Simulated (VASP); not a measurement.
A run of VASP 6.6.1:

INCAR

```
SYSTEM = SnC30
ALGO     = Normal         ! electronic algorithm
EDIFF    = 1E-6           ! SCF threshold, eV
ENCUT    = 520            ! plane-wave cutoff, eV
GGA      = PE             ! functional
GGA_COMPAT= .False.      
ISIF     = 2              ! what is computed and relaxed
ISMEAR   = -1             ! smearing method
LASPH    = .True.         ! aspherical terms in the spheres
LCHARG   = .True.         ! write CHGCAR
LELF     = .True.         ! ELF
LREAL    = Auto         
LVHAR    = .True.       
LWAVE    = .False.        ! write WAVECAR
NBANDS   = 88             ! bands
NELECT   = 132.0        
NELM     = 120            ! most SCF steps
PREC     = Accurate       ! precision mode
SIGMA    = 0.01           ! smearing width, eV
```

File KPOINTS:

```
Automatic mesh
0
Gamma
  1 1 1
  0.25 0.25 0.25
```

POSCAR

```
SnC30
1.0
   -3.5716218700      3.5716218700      3.5716218700
    3.5716218700     -3.5716218700      3.5716218700
    3.5716218700      3.5716218700     -3.5716218700
C Sn
30 1
Direct
    0.0025424890      0.0047950758      0.0027075163
    0.0025405769      0.2542208806      0.7532821784
    0.0018255359      0.5029817349      0.5040909981
    0.0018296146      0.7556120689      0.2514586712
    0.2560290068      0.0063515603      0.7548310768
    0.2512792617      0.2535129179      0.5040767356
    0.2512791102      0.7555966279      0.0019869280
    0.5028850968      0.0339492754      0.5030459920
    0.5039167562      0.2535143266      0.2514631653
    0.5039290234      0.5029596701      0.0019945260
    0.5028815893      0.7545695709      0.7824381111
    0.7546701711      0.0063695813      0.2561873320
    0.7531169127      0.2542211889      0.0027091043
    0.7546646335      0.5077115958      0.7548343090
    0.7822754891      0.7545784874      0.5030515832
    0.0023638266      0.0046231944      0.7531103367
    0.0008115216      0.2525020925      0.4996300016
   -0.0267543328      0.5043027400      0.2527809199
    0.0008125380      0.7511341271      0.0009871479
    0.2515831809      0.0053597325      0.5043659619
    0.2525959901      0.2248907375      0.2527558829
    0.2526001692      0.5042676770     -0.0266092393
    0.2515651480      0.7558816527      0.7538345107
    0.5041995619      0.0053464422      0.2517436289
    0.4994699921      0.2525022844      0.0009899156
    0.5041866565      0.5032517831      0.7538353527
    0.7529454317      0.0046325080      0.0025443741
    0.7529345083      0.2540453021      0.7531079418
    0.7536674855      0.5032599818      0.5043715286
    0.7536675963      0.7558942962      0.2517380778
    0.3777569612      0.6294288584      0.3779209321
```

Potentials or basis: VASP PAW PBE potentials, release 64 (C, Sn_d).

Command:

```console
$ cat potpaw_PBE.64/C/POTCAR potpaw_PBE.64/Sn_d/POTCAR > POTCAR
$ mpirun -np 1 vasp_std > vasp.out
```

Hardware: 1 thread of Intel(R) Xeon(R) Processor (Emerald Rapids), on a shared host.

Question: Estimate the wall time of this run.

Answer: It took 78 s on 1 thread of Intel(R) Xeon(R) Processor (Emerald Rapids) (shared host), peak memory 0.31 GiB. Counts: scf iterations 15, k points 1.
